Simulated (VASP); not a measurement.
# Y2C (R-3m) in VASP: a series of runs

Y2C is run at these levels: LDA; tasks: single point.

Everything below comes from runs of VASP 6.6.1. Logs are shortened: lines on timing, memory, paths and dates and some standing lists are left out, and cuts for length are marked.

### Step 1. The cell of the first run

Symmetry: R-3m, No. 166, trigonal system. Conventional cell: a = 3.531 Å, b = 3.531 Å, c = 18.059 Å, α = 90.00°, β = 90.00°, γ = 120.00°. Y (site symmetry 3m) has 3 C at 2.43 Å within 3.2 Å. C (site symmetry -3m) has 6 Y at 2.43 Å within 3.2 Å.

### Step 2. Single point, LDA

Contents of INCAR:

```
ALGO     = Normal         # electronic algorithm
EDIFF    = 1E-6           # SCF threshold, eV
ENCUT    = 520            # plane-wave cutoff, eV
ISIF     = 2              # what is computed and relaxed
ISMEAR   = -1             # smearing method
LASPH    = T              # aspherical terms in the spheres
LCHARG   = F              # write CHGCAR
LREAL    = F              # projectors in reciprocal space
LWAVE    = F              # write WAVECAR
NBANDS   = 20             # bands
NELM     = 60             # most SCF steps
PREC     = Accurate       # precision mode
SIGMA    = 0.15           # smearing width, eV
```

Contents of KPOINTS:

```
k-points
0
Gamma
  12 12 12
```

Contents of POSCAR:

```
Y2C
1.0
    1.7657441994      1.0194528888      6.0197887951
   -1.7657441994      1.0194528888      6.0197887951
    0.0000000000     -2.0389057777      6.0197887950
Y C
2 1
Direct
    0.2600207943      0.2600207943      0.2600207943
    0.7399792057      0.7399792057      0.7399792057
    0.0000000000      0.0000000000      0.0000000000
```

Potentials or basis: VASP PAW LDA potentials, release 64 (Y_sv, C).

Started as:

```
cat potpaw_LDA.64/Y_sv/POTCAR potpaw_LDA.64/C/POTCAR > POTCAR
mpirun -np 1 vasp_std > vasp.out
```

OUTCAR:

```text
EDIFF = 1E-6
   ENCUT = 520
   ISIF = 2
   ISMEAR = -1
   LASPH = T
   LREAL = F
   NELM = 60
   PREC = Accurate

 ion  position               nearest neighbor table
   1  0.260  0.260  0.260-   3 2.43   3 2.43   3 2.43   2 3.34   2 3.34   2 3.34   2 3.94   2 3.94
                             2 3.94
   2  0.740  0.740  0.740-   3 2.43   3 2.43   3 2.43   1 3.34   1 3.34   1 3.34   1 3.94   1 3.94
                             1 3.94
   3  0.000  0.000  0.000-   2 2.43   1 2.43   2 2.43   2 2.43   1 2.43   1 2.43

  LATTYP: Found a trigonal (rhomboedric) cell.
 ALAT       =     6.3557056184
 COS(alpha) =     0.8456317342

  Lattice vectors:

 A1 = (   1.7657441994,   1.0194528888,   6.0197887951)
 A2 = (  -1.7657441994,   1.0194528888,   6.0197887951)
 A3 = (   0.0000000000,  -2.0389057777,   6.0197887950)

Analysis of symmetry for initial positions (statically):
=====================================================================
 Subroutine PRICEL returns:
 Original cell was already a primitive cell.

 Routine SETGRP: Setting up the symmetry group for a
 trigonal (rhombohedral) supercell.

 Subroutine GETGRP returns: Found 12 space group operations
 (whereof 12 operations were pure point group operations)
 out of a pool of 12 trial point group operations.

The static configuration has the point symmetry D_3d.

Analysis of symmetry for dynamics (positions and initial velocities):
=====================================================================
 Subroutine PRICEL returns:
 Original cell was already a primitive cell.

 Routine SETGRP: Setting up the symmetry group for a
 trigonal (rhombohedral) supercell.

 Subroutine GETGRP returns: Found 12 space group operations
 (whereof 12 operations were pure point group operations)
 out of a pool of 12 trial point group operations.

The dynamic configuration has the point symmetry D_3d.

 Subroutine INISYM returns: Found 12 space group operations
 (whereof 12 operations are pure point group operations),
 and found     1 'primitive' translations

----------------------------------------------------------------------------------------

                                     Primitive cell

  volume of cell :      65.0171

  direct lattice vectors                    reciprocal lattice vectors
[... 84 lines left out ...]
   LNONCOLLINEAR =      F non collinear calculations
   LSORBIT =      F    spin-orbit coupling
   LASPH  =      T    aspherical Exc in radial PAW
   ENCUT  =  520.0 eV  38.22 Ry    6.18 a.u.  11.82 11.82 11.82*2*pi/ulx,y,z
   NELM   =     60;   NELMIN=  2; NELMDL= -5     # of ELM steps
   EDIFF  = 0.1E-05   stopping-criterion for ELM
   LREAL  =      F    real-space projection
   EDIFFG = 0.1E-04   stopping-criterion for IOM
   NSW    =      0    number of steps for IOM
   IBRION =     -1    ionic relax: 0-MD 1-quasi-New 2-CG
   NFREE  =      0    steps in history (QN), initial steepest desc. (CG)
   ISIF   =      2    stress and relaxation
   ISYM   =      2    0-nonsym 1-usesym 2-fastsym
   POTIM  = 0.5000    time-step for ionic-motion
   TEBEG  =    0.0;   TEEND  =   0.0 temperature during run
   PSTRESS=    0.0 pullay stress
   NELECT =      26.0000    total number of electrons
   NUPDOWN=      -1.0000    fix difference up-down
   EMIN   =  10.00;   EMAX   =-10.00  energy-range for DOS
   EFERMI =   0.00;   METHOD = LEGACY
   ISMEAR =    -1;   SIGMA  =   0.15  broadening in eV -4-tet -1-fermi 0-gaus
   EFERMI_NEDOS =   21; number of points for ismear=-14 and -15
   IALGO  =     38    algorithm
   IMIX   =      4    mixing-type and parameters
     AMIX     =   0.40;   BMIX     =  1.00
     AMIX_MAG =   1.60;   BMIX_MAG =  1.00
  volume/ion in A,a.u.               =      21.67       146.25
  Fermi-wavevector in a.u.,A,eV,Ry     =   1.206119  2.279234 19.792706  1.454723
  Thomas-Fermi vector in A             =   2.341795
   LORBIT       =      0    0 simple, 1 ext, 2 COOP (PROOUT), +10 PAW based schemes
   GGA     = CA    functional components
   LHFCALC =     F    Hartree Fock is set to
   AEXX    =    0.0000 exact exchange contribution
   IVDW    =     0    specifies the selected vdW correction
   LEPSILON=     F    determine dielectric tensor
   LRPA    =     F    only Hartree local field effects (RPA)
 non-spin polarized calculation
  energy-cutoff  :      520.00
  volume of cell :       65.02
 maximum number of plane-waves:      1810
   NGX = 23   NGY = 23   NGZ = 23

 number of electron      26.0000001 magnetization

 Free energy of the ion-electron system (eV)
  ---------------------------------------------------
  ext. energy  EPLUGINS =         0.00000000
  ---------------------------------------------------
  free energy    TOTEN  =       -25.09308631 eV

  energy without entropy =      -24.90937935  energy(sigma->0) =      -25.00123283

 E-fermi :   3.4293     XC(G=0): -10.2598

 val. band max:        3.4291392140   @ k =  -0.2500   0.2500   0.2500
 cond. band min:       3.4301336530   @ k =  -0.4167   0.3333   0.0833
 fundamental gap:      0.0009944390
 Fermi energy:         3.4292526324

 k-point     1 :       0.0000    0.0000    0.0000
  band No.  band energies     occupation
      1     -38.1749      2.00000
      2     -38.0790      2.00000
      3     -18.7621      2.00000
      4     -18.0933      2.00000
      5     -18.0933      2.00000
      6     -18.0092      2.00000
[... 541 lines left out ...]
     19       8.5319      0.00000
     20       9.1054      0.00000

 [... further k-points ...]

------------------------ aborting loop because EDIFF is reached ----------------------------------------

  FORCE on cell =-STRESS in cart. coord.  units (eV):
  Direction    XX          YY          ZZ          XY          YZ          ZX
  --------------------------------------------------------------------------------------
  -------------------------------------------------------------------------------------
  Total        0.0029542      0.0029542      0.0127282      0.0000000      0.0000000      0.0000000
  in kB        0.0727974      0.0727974      0.3136545      0.0000000      0.0000000      0.0000000
  external PRESSURE =       0.1530831 kB  Pullay stress =       0.0000000 kB

 VOLUME and BASIS-vectors are now :
 -----------------------------------------------------------------------------
  energy-cutoff  :      520.00
  volume of cell :       65.02
      direct lattice vectors                 reciprocal lattice vectors
     1.765744199  1.019452889  6.019788795     0.283166724  0.163486384  0.055372928
    -1.765744199  1.019452889  6.019788795    -0.283166724  0.163486384  0.055372928
     0.000000000 -2.038905778  6.019788795     0.000000000 -0.326972768  0.055372928

 POSITION                                       TOTAL-FORCE (eV/Angst)
 -----------------------------------------------------------------------------------
      0.00000     -0.00000      4.69581         0.000000      0.000000     -0.009925
      0.00000     -0.00000     13.36356         0.000000     -0.000000      0.009925
      0.00000      0.00000      0.00000        -0.000000      0.000000      0.000000
 -----------------------------------------------------------------------------------
    total drift:                               -0.000000     -0.000000      0.000000

  FREE ENERGIE OF THE ION-ELECTRON SYSTEM (eV)
  ---------------------------------------------------
  free  energy   TOTEN  =       -25.0930863055 eV

  energy  without entropy=      -24.9093793504  energy(sigma->0) =      -25.00123283
```

OSZICAR:

```text
N       E                     dE             d eps       ncg     rms          rms(c)
DAV:   1     0.109211781064E+03    0.10921E+03   -0.13205E+04  7560   0.125E+03
DAV:   2    -0.215528267541E+02   -0.13076E+03   -0.12729E+03  9688   0.282E+02
DAV:   3    -0.309251514836E+02   -0.93723E+01   -0.92886E+01 12376   0.526E+01
DAV:   4    -0.313121652262E+02   -0.38701E+00   -0.38554E+00 10532   0.961E+00
DAV:   5    -0.313198735552E+02   -0.77083E-02   -0.77068E-02 10728   0.128E+00    0.451E+01
DAV:   6    -0.253024817957E+02    0.60174E+01   -0.46438E+01  8428   0.257E+01    0.371E+01
DAV:   7    -0.251189456273E+02    0.18354E+00   -0.31687E+00  9384   0.774E+00    0.221E+01
DAV:   8    -0.250999449448E+02    0.19001E-01   -0.34055E-01  9892   0.334E+00    0.287E+00
DAV:   9    -0.250942109541E+02    0.57340E-02   -0.77722E-02  9976   0.129E+00    0.915E-01
DAV:  10    -0.250931086627E+02    0.11023E-02   -0.66477E-03  9516   0.448E-01    0.323E-01
DAV:  11    -0.250931148207E+02   -0.61580E-05   -0.55058E-04 10480   0.163E-01    0.785E-02
DAV:  12    -0.250930868359E+02    0.27985E-04   -0.28799E-04 11532   0.853E-02    0.190E-02
DAV:  13    -0.250930861326E+02    0.70335E-06   -0.18507E-05  9240   0.222E-02    0.170E-02
DAV:  14    -0.250930863055E+02   -0.17296E-06   -0.20881E-06  7308   0.106E-02
   1 F= -.25093086E+02 E0= -.25001233E+02  d E =-.183707E+00
```

stdout:

```text
POSCAR found type information on POSCAR Y C
 POSCAR found :  2 types and       3 ions
 scaLAPACK will be used
 LDA part: xc-table for (Slater(with rela. corr.)+CA(PZ))
 , standard interpolation
 POSCAR, INCAR and KPOINTS ok, starting setup
 FFT: planning ... GRIDC
 FFT: planning ... GRID_SOFT
 FFT: planning ... GRID
 WAVECAR not read
 entering main loop
```

Wall time 14 min (1 thread of Intel Xeon 8259CL, shared host); peak memory 0.45 GiB.

What came out:

| Property | Result |
| --- | --- |
| Free energy | -25.0931 eV |
| Pressure | 0.0 GPa |
| Largest force | 0.010 eV/Å |
| Band gap on the k mesh | zero (bands 13 and 14 overlap by 0.44 eV) |

Forces in eV/Å, atoms in the order of the input:
```
Y    0.000  0.000 -0.010
Y    0.000  0.000  0.010
C    0.000  0.000  0.000
```

[end of part 1 of 2]

The gap in the log of VASP goes by the Fermi energy; the results here count the filled bands.